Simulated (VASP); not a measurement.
# Ni (P6/mmm) in VASP: further runs

Ni is run at these levels: r2SCAN; tasks: single point.

Everything below comes from runs of VASP 6.6.1. Logs are shortened: lines on timing, memory, paths and dates and some standing lists are left out, and cuts for length are marked.

**1. The cell of the first run**

It takes space group P6/mmm (No. 191, hexagonal). The conventional cell has a = 4.042 Å, b = 4.042 Å, c = 2.428 Å, α = 90.00°, β = 90.00°, γ = 120.00°. Within 3.2 Å of Ni (site symmetry 6/mmm) lie 14 Ni at 2.43 to 2.63 Å. Ni (site symmetry -6m2) has 11 Ni at 2.33 to 2.63 Å within 3.1 Å.

This isn't the form of Ni at room conditions, which is fcc.

**2. Single point, r2SCAN (11.45 Å³/atom)**

File POSCAR:

```
Ni
1.0
    4.0416515177      0.0000000000      0.0000000000
   -2.0208257588      3.5001728875      0.0000000000
    0.0000000000      0.0000000000      2.4283486347
Ni
3
Direct
    1.0000000000      0.0000000000      0.0000000000
    0.3333333333      0.6666666667      0.5000000000
    0.6666666667      0.3333333333      0.5000000000
```

File INCAR.step1:

```
SYSTEM = Ni
PREC = Accurate
ENCUT = 520
ISMEAR = -1
SIGMA = 0.1
LREAL = .False.
LASPH = .True.
NELM = 60
NBANDS = 22
GGA = PE
ALGO = Normal
EDIFF = 1E-4
LWAVE = .True.
LCHARG = .False.
```

File INCAR.step2:

```
SYSTEM = Ni
PREC = Accurate
ENCUT = 520
EDIFF = 1E-7
ISMEAR = -1
SIGMA = 0.1
LREAL = .False.
LASPH = .True.
NELM = 60
ALGO = Normal
ISIF = 2
LWAVE = .False.
LCHARG = .False.
METAGGA = R2SCAN
LMIXTAU = .True.
NBANDS = 22
ISTART = 1
```

File KPOINTS:

```
Automatic mesh
0
Gamma
  10 10 15
  0 0 0
```

Potentials or basis: VASP PAW PBE potentials, release 64 (Ni).

The run is started by

```sh
> cat potpaw_PBE.64/Ni/POTCAR > POTCAR
> cp INCAR.step1 INCAR
> mpirun -np 1 vasp_std > vasp.out
> cp INCAR.step2 INCAR
> mpirun -np 1 vasp_std > vasp.out
```

OUTCAR:

```text
SYSTEM = Ni
   PREC = Accurate
   ENCUT = 520
   EDIFF = 1E-7
   ISMEAR = -1
   LREAL = .False.
   LASPH = .True.
   NELM = 60
   ISIF = 2
   METAGGA = R2SCAN
   ISTART = 1

 ion  position               nearest neighbor table
   1  0.000  0.000  0.000-   2 2.63   3 2.63   2 2.63   3 2.63   2 2.63   2 2.63   3 2.63   3 2.63
                             3 2.63   3 2.63   2 2.63   2 2.63
   2  0.333  0.667  0.500-   3 2.33   3 2.33   3 2.33   1 2.63   1 2.63   1 2.63   1 2.63   1 2.63
                             1 2.63
   3  0.667  0.333  0.500-   2 2.33   2 2.33   2 2.33   1 2.63   1 2.63   1 2.63   1 2.63   1 2.63
                             1 2.63

  LATTYP: Found a hexagonal cell.
 ALAT       =     4.0416515177
 C/A-ratio  =     0.6008307802

  Lattice vectors:

 A1 = (   4.0416515177,   0.0000000000,   0.0000000000)
 A2 = (  -2.0208257588,   3.5001728875,   0.0000000000)
 A3 = (   0.0000000000,   0.0000000000,   2.4283486347)

Analysis of symmetry for initial positions (statically):
=====================================================================
 Subroutine PRICEL returns:
 Original cell was already a primitive cell.

 Routine SETGRP: Setting up the symmetry group for a
 hexagonal supercell.

 Subroutine GETGRP returns: Found 24 space group operations
 (whereof 24 operations were pure point group operations)
 out of a pool of 24 trial point group operations.

The static configuration has the point symmetry D_6h.

Analysis of symmetry for dynamics (positions and initial velocities):
=====================================================================
 Subroutine PRICEL returns:
 Original cell was already a primitive cell.

 Routine SETGRP: Setting up the symmetry group for a
 hexagonal supercell.

 Subroutine GETGRP returns: Found 24 space group operations
 (whereof 24 operations were pure point group operations)
 out of a pool of 24 trial point group operations.

The dynamic configuration has the point symmetry D_6h.

 Subroutine INISYM returns: Found 24 space group operations
 (whereof 24 operations are pure point group operations),
 and found     1 'primitive' translations

----------------------------------------------------------------------------------------

                                     Primitive cell

  volume of cell :      34.3526

  direct lattice vectors                    reciprocal lattice vectors
     4.041651518  0.000000000  0.000000000     0.247423608  0.142850087  0.000000000
    -2.020825759  3.500172888  0.000000000     0.000000000  0.285700173  0.000000000
     0.000000000  0.000000000  2.428348635     0.000000000  0.000000000  0.411802484

  length of vectors
     4.041651518  4.041651518  2.428348635     0.285700173  0.285700173  0.411802484

  position of ions in fractional coordinates (direct lattice)
     0.000000000  0.000000000  0.000000000
     0.333333333  0.666666667  0.500000000
     0.666666667  0.333333333  0.500000000

  ion indices of the primitive-cell ions
   primitive index   ion index
                 1           1
                 2           2
                 3           3

----------------------------------------------------------------------------------------

 KPOINTS: Automatic mesh

Automatic generation of k-mesh.
 Grid dimensions read from file:
 generate k-points for:   10   10   15

 Generating k-lattice:

  Cartesian coordinates                     Fractional coordinates (reciprocal lattice)
     0.024742361  0.014285009  0.000000000     0.100000000 -0.000000000  0.000000000
     0.000000000  0.028570017  0.000000000     0.000000000  0.100000000  0.000000000
     0.000000000  0.000000000  0.027453499     0.000000000  0.000000000  0.066666667

  Length of vectors
     0.028570017  0.028570017  0.027453499

  Shift w.r.t. Gamma in fractional coordinates (k-lattice)
     0.000000000  0.000000000  0.000000000

 Subroutine IBZKPT returns following result:
 ===========================================

 Found    112 irreducible k-points:

 Following reciprocal coordinates:
            Coordinates               Weight
  0.000000  0.000000  0.000000      1.000000
  0.100000  0.000000  0.000000      6.000000
  0.200000  0.000000  0.000000      6.000000
  0.300000  0.000000  0.000000      6.000000
  0.400000  0.000000  0.000000      6.000000
  0.500000  0.000000  0.000000      3.000000
[... 16 lines left out ...]
  0.300000  0.100000  0.066667     24.000000
  0.400000  0.100000  0.066667     24.000000
 [... further k-points ...]
   k-points           NKPTS =    112   k-points in BZ     NKDIM =    112   number of bands    NBANDS=     22
   number of dos      NEDOS =    301   number of ions     NIONS =      3
   total plane-waves  NPLWV =  16200
   dimension x,y,z NGX =    30 NGY =   30 NGZ =   18
   dimension x,y,z NGXF=    60 NGYF=   60 NGZF=   36
   ions per type =               3
   NGX,Y,Z   is equivalent  to a cutoff of  12.34, 12.34, 12.32 a.u.
   NGXF,Y,Z  is equivalent  to a cutoff of  24.68, 24.68, 24.65 a.u.
 SYSTEM =  Ni
   PREC   = accura    normal or accurate (medium, high low for compatibility)
   ISTART =      1    job   : 0-new  1-cont  2-samecut
   ICHARG =      0    charge: 1-file 2-atom 10-const
   ISPIN  =      1    spin polarized calculation?
   LNONCOLLINEAR =      F non collinear calculations
   LSORBIT =      F    spin-orbit coupling
   LASPH  =      T    aspherical Exc in radial PAW
   ENCUT  =  520.0 eV  38.22 Ry    6.18 a.u.   7.51  7.51  4.52*2*pi/ulx,y,z
   NELM   =     60;   NELMIN=  2; NELMDL=  0     # of ELM steps
   EDIFF  = 0.1E-06   stopping-criterion for ELM
   LREAL  =      F    real-space projection
   EDIFFG = 0.1E-05   stopping-criterion for IOM
   NSW    =      0    number of steps for IOM
   IBRION =     -1    ionic relax: 0-MD 1-quasi-New 2-CG
   NFREE  =      0    steps in history (QN), initial steepest desc. (CG)
   ISIF   =      2    stress and relaxation
   ISYM   =      2    0-nonsym 1-usesym 2-fastsym
   POTIM  = 0.5000    time-step for ionic-motion
   TEBEG  =    0.0;   TEEND  =   0.0 temperature during run
   PSTRESS=    0.0 pullay stress
   NELECT =      30.0000    total number of electrons
   NUPDOWN=      -1.0000    fix difference up-down
   EMIN   =  10.00;   EMAX   =-10.00  energy-range for DOS
   EFERMI =   0.00;   METHOD = LEGACY
   ISMEAR =    -1;   SIGMA  =   0.10  broadening in eV -4-tet -1-fermi 0-gaus
   EFERMI_NEDOS =   21; number of points for ismear=-14 and -15
   IALGO  =     38    algorithm
   IMIX   =      4    mixing-type and parameters
     AMIX     =   0.40;   BMIX     =  1.00
     AMIX_MAG =   1.60;   BMIX_MAG =  1.00
  volume/ion in A,a.u.               =      11.45        77.27
  Fermi-wavevector in a.u.,A,eV,Ry     =   1.564812  2.957066 33.315716  2.448636
  Thomas-Fermi vector in A             =   2.667380
   LORBIT       =      0    0 simple, 1 ext, 2 COOP (PROOUT), +10 PAW based schemes
   METAGGA = R2SCAN    functional components
   LHFCALC =     F    Hartree Fock is set to
   AEXX    =    0.0000 exact exchange contribution
   IVDW    =     0    specifies the selected vdW correction
   LEPSILON=     F    determine dielectric tensor
   LRPA    =     F    only Hartree local field effects (RPA)
 non-spin polarized calculation
  energy-cutoff  :      520.00
  volume of cell :       34.35
 maximum number of plane-waves:       945
   NGX = 15   NGY = 15   NGZ =  9

 number of electron      29.9999984 magnetization

 Free energy of the ion-electron system (eV)
  ---------------------------------------------------
  ext. energy  EPLUGINS =         0.00000000
  ---------------------------------------------------
  free energy    TOTEN  =       -35.17088399 eV

  energy without entropy =      -34.91983530  energy(sigma->0) =      -35.04535965

 E-fermi :   8.2975     XC(G=0): -13.9885

 val. band max:        8.2932001982   @ k =   0.4000   0.2000   0.4667
 cond. band min:       8.3037595448   @ k =   0.4000   0.2000   0.0000
 fundamental gap:      0.0105593467
 Fermi energy:         8.2974908629

 k-point     1 :       0.0000    0.0000    0.0000
  band No.  band energies     occupation
      1      -0.5021      2.00000
      2       4.6406      2.00000
      3       5.6761      2.00000
      4       5.6762      2.00000
      5       5.7119      2.00000
      6       5.7119      2.00000
[... 14 lines left out ...]
     21      16.9171      0.00000
     22      17.0662      0.00000

 k-point     2 :       0.1000    0.0000    0.0000
  band No.  band energies     occupation
      1      -0.3654      2.00000
      2       4.6406      2.00000
      3       5.3565      2.00000
      4       5.5280      2.00000
      5       5.6746      2.00000
      6       5.9833      2.00000
[... 14 lines left out ...]
     21      17.6142      0.00000
     22      18.1917      0.00000

 k-point     3 :       0.2000    0.0000    0.0000
  band No.  band energies     occupation
      1       0.0390      2.00000
      2       4.5568      2.00000
      3       5.0068      2.00000
      4       5.4176      2.00000
      5       5.4736      2.00000
      6       6.0488      2.00000
[... 14 lines left out ...]
     21      18.9014      0.00000
     22      20.6825      0.00000

 k-point     4 :       0.3000    0.0000    0.0000
  band No.  band energies     occupation
      1       0.6921      2.00000
      2       4.2605      2.00000
      3       4.5558      2.00000
      4       5.3215      2.00000
      5       5.5076      2.00000
      6       5.9736      2.00000
[... 14 lines left out ...]
     21      20.6068      0.00000
     22      23.4732      0.00000

 k-point     5 :       0.4000    0.0000    0.0000
  band No.  band energies     occupation
      1       1.5560      2.00000
      2       3.5689      2.00000
      3       4.1684      2.00000
      4       5.4530      2.00000
      5       5.5898      2.00000
      6       5.8293      2.00000
[... 417 lines left out ...]
 k-point    22 :       0.2000    0.1000    0.0667
  band No.  band energies     occupation
      1       0.5537      2.00000
      2       4.4633      2.00000
      3       4.7821      2.00000
      4       5.2659      2.00000
      5       5.6918      2.00000
      6       6.0416      2.00000
[... 14 lines left out ...]
     21      21.2194      0.00000
     22      22.2749      0.00000

 k-point    23 :       0.3000    0.1000    0.0667
  band No.  band energies     occupation
      1       1.3055      2.00000
      2       4.0355      2.00000
      3       4.3411      2.00000
      4       5.4002      2.00000
      5       5.6476      2.00000
      6       5.9714      2.00000
[... 14 lines left out ...]
     21      23.1338      0.00000
     22      25.0960      0.00000

 k-point    24 :       0.4000    0.1000    0.0667
  band No.  band energies     occupation
      1       2.2258      2.00000
      2       3.2116      2.00000
      3       4.1211      2.00000
      4       5.5951      2.00000
      5       5.6708      2.00000
      6       5.8037      2.00000
[... 14 lines left out ...]
     21      24.2031      0.00000
     22      25.2697      0.00000

 [... further k-points ...]
[... 5 lines left out ...]
  --------------------------------------------------------------------------------------
  -------------------------------------------------------------------------------------
  Total       -2.9004504     -2.9004504     -2.8375144     -0.0000000      0.0000000      0.0000000
  in kB     -135.2747125   -135.2747125   -132.3394301     -0.0000000      0.0000000      0.0000000
  external PRESSURE =    -134.2962850 kB  Pullay stress =       0.0000000 kB

 VOLUME and BASIS-vectors are now :
 -----------------------------------------------------------------------------
  energy-cutoff  :      520.00
  volume of cell :       34.35
      direct lattice vectors                 reciprocal lattice vectors
     4.041651518  0.000000000  0.000000000     0.247423608  0.142850087  0.000000000
    -2.020825759  3.500172888  0.000000000     0.000000000  0.285700173  0.000000000
     0.000000000  0.000000000  2.428348635     0.000000000  0.000000000  0.411802484

 POSITION                                       TOTAL-FORCE (eV/Angst)
 -----------------------------------------------------------------------------------
      0.00000      0.00000      0.00000         0.000000      0.000000      0.000000
     -0.00000      2.33345      1.21417        -0.000000      0.000000      0.000000
      2.02083      1.16672      1.21417         0.000000     -0.000000     -0.000000
 -----------------------------------------------------------------------------------
    total drift:                               -0.000000      0.000000      0.000000

  FREE ENERGIE OF THE ION-ELECTRON SYSTEM (eV)
  ---------------------------------------------------
  free  energy   TOTEN  =       -35.1708839921 eV

  energy  without entropy=      -34.9198352982  energy(sigma->0) =      -35.04535965
```

Run time: 5.8 min. Hardware: 1 thread of Intel Xeon Platinum 8259CL at 2.50GHz (Skylake/Cascade Lake), shared host; peak memory 0.19 GiB.

What came out:

```
Free energy            : -35.1709 eV
Pressure               : -13.4 GPa
Band gap on the k mesh : zero (bands 15 and 16 overlap by 0.65 eV)
```

Stress tensor (GPa, compression positive):
```
-13.53   0.00   0.00
  0.00 -13.53   0.00
  0.00   0.00 -13.23
```

Levels at points of the mesh, in eV from the Fermi level:
| k point | band 13 | band 14 | band 15 | band 16 | band 17 | band 18 | band 19 | band 20 |
| --- | --- | --- | --- | --- | --- | --- | --- | --- |
| (0.00, 0.00, 0.00) | -0.95 | -0.95 | 0.02 | 0.02 | 6.32 | 6.32 | 6.34 | 6.34 |
| (0.50, 0.00, 0.00) | -0.28 | -0.26 | -0.20 | -0.11 | 0.10 | 0.28 | 6.48 | 15.83 |

Caveat: the cell stands under tension; the PAW data sets were made with another functional, which shifts forces and pressure a little; the run has no spin polarisation.

(Continued in part 2 of 2.)
